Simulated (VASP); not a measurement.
The system is Cl.

```
Cl
1.0
     2.23228    0.00000    0.00000
     0.00000    2.23228    0.00000
     0.00000    0.00000    2.23228
Cl
1
Direct
  0.00000 0.00000 0.00000
```

* Program: VASP 6.6.1
* Task: relaxation of cell and atoms
* Functional: PBE
* Potentials or basis: VASP PAW PBE potentials, release 64 (Cl)
* Cutoff: 600 eV
* k mesh: 18 × 18 × 18
* Occupations: fermi-dirac, width 0.05 eV
* Spin: no spin polarisation

At the start: pressure 145.9 GPa; volume 11.12 Å³/atom.

Q: How do energy, volume and symmetry change on relaxing?

A: Over 24 steps the energy falls by 2904.8 meV/atom and the volume is 23.39 Å³/atom (+110.3 %); space group Pm-3m (No. 221, to 0.1 Å) before and after.

Step by step:
| step | energy change (eV) | largest force (eV/Å) | pressure (GPa) | volume (Å³) |
| --- | --- | --- | --- | --- |
| 1 | 0.0000 | 0.0000 | 145.90 | 11.12 |
| 2 | -2.5802 | 0.0000 | -5.26 | 36.70 |
| 3 | -2.9000 | 0.0000 | 1.63 | 22.41 |
| 4 | -2.9007 | 0.0000 | -1.25 | 24.37 |
| 5 | -2.9047 | 0.0000 | -0.11 | 23.47 |
| 6 | -2.9045 | 0.0000 | 0.35 | 23.16 |
| 7 | -2.9045 | 0.0000 | 0.35 | 23.16 |
| 8 | -2.9045 | 0.0000 | 0.36 | 23.16 |
| 9 | -2.9045 | 0.0000 | 0.34 | 23.16 |
| 10 | -2.9045 | 0.0000 | 0.34 | 23.16 |
| 11 | -2.9045 | 0.0000 | 0.34 | 23.16 |
| 12 | -2.9045 | 0.0000 | 0.34 | 23.16 |
| 13 | -2.9045 | 0.0000 | 0.34 | 23.16 |
| 14 | -2.9045 | 0.0000 | 0.34 | 23.16 |
| 15 | -2.9045 | 0.0000 | 0.34 | 23.16 |
| 16 | -2.9045 | 0.0000 | 0.35 | 23.16 |
| 17 | -2.9045 | 0.0000 | 0.36 | 23.17 |
| 18 | -2.9046 | 0.0000 | 0.37 | 23.17 |
| 19 | -2.9046 | 0.0000 | 0.31 | 23.18 |
| 20 | -2.9046 | 0.0000 | 0.29 | 23.20 |
| 21 | -2.9047 | 0.0000 | 0.23 | 23.23 |
| 22 | -2.9047 | 0.0000 | 0.12 | 23.31 |
| 23 | -2.9047 | 0.0000 | -0.10 | 23.45 |
| 24 | -2.9048 | 0.0000 | 0.00 | 23.39 |

Final structure:
```
CELL_PARAMETERS angstrom
2.85978 0.00000 0.00000
0.00000 2.85978 0.00000
0.00000 0.00000 2.85978
ATOMIC_POSITIONS crystal
Cl 0.00000 0.00000 0.00000
```

Caveat: the volume moved by over 15 % at a fixed basis, so the end points are rough; an odd number of electrons without spin polarisation forces a metal; a magnetic or distorted state may lie lower.

The PBE cell relaxation behind this took 64 s of wall time on one MPI rank of virtual AMD Turin. Launch command: `mpirun -np 1 vasp_std > vasp.out`. The host was shared with other jobs, which can slow a run.
